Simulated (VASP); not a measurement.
Ge6BiP3: single point with PBE

Ge6BiP3:

```
CELL_PARAMETERS angstrom
0.00000 5.11155 5.11155
5.11155 0.00000 5.11155
5.11155 5.11155 0.00000
ATOMIC_POSITIONS crystal
Ge 0.72970 0.27030 0.27030
Ge 0.27030 0.27030 0.72970
Ge 0.27030 0.72970 0.72970
Ge 0.27030 0.72970 0.27030
Ge 0.72970 0.27030 0.72970
Ge 0.72970 0.72970 0.27030
Bi 0.00000 0.00000 0.00000
P 0.75000 0.75000 0.75000
P 0.25000 0.25000 0.25000
P 0.50000 0.50000 0.50000
```

The cell was generated, and may not be a known phase.

* Program: VASP 6.6.1
* Task: single point
* Functional: PBE
* Potentials or basis: VASP PAW PBE potentials, release 64 (Ge_d, Bi_d, P)
* Cutoff: 520 eV
* k mesh: 4 × 4 × 4
* Occupations: gaussian, width 0.1 eV
* Spin: no spin polarisation

| Property | Result |
| --- | --- |
| Pressure | 0.3 GPa |
| Largest force | 0.032 eV/Å |
| Band gap on the k mesh | zero (bands 57 and 58 overlap by 1.32 eV) |

Forces on the atoms (eV/Å):
```
Ge   0.032  0.000  0.000
Ge   0.000  0.000  0.032
Ge  -0.032  0.000  0.000
Ge   0.000  0.032  0.000
Ge   0.000 -0.032  0.000
Ge   0.000  0.000 -0.032
Bi   0.000  0.000  0.000
P    0.000  0.000  0.000
P    0.000  0.000  0.000
P    0.000  0.000  0.000
```

Levels at points of the mesh, in eV from the Fermi level:
```tsv
k point	band 55	band 56	band 57	band 58	band 59	band 60
(0.00, 0.00, 0.00)	1.24	1.24	1.24	1.27	1.27	1.49
(0.50, 0.00, 0.00)	-1.87	-0.84	-0.62	0.12	0.38	0.68
(0.50, 0.50, 0.00)	-0.37	-0.26	-0.26	0.10	0.15	0.66
```

Wall time 3.1 min on 1 thread of Intel(R) Xeon(R) 6975P-C (Granite Rapids) (shared host), peak memory 0.44 GiB.

Caveat: spin-orbit coupling is left out, which moves the levels of the heavy elements.
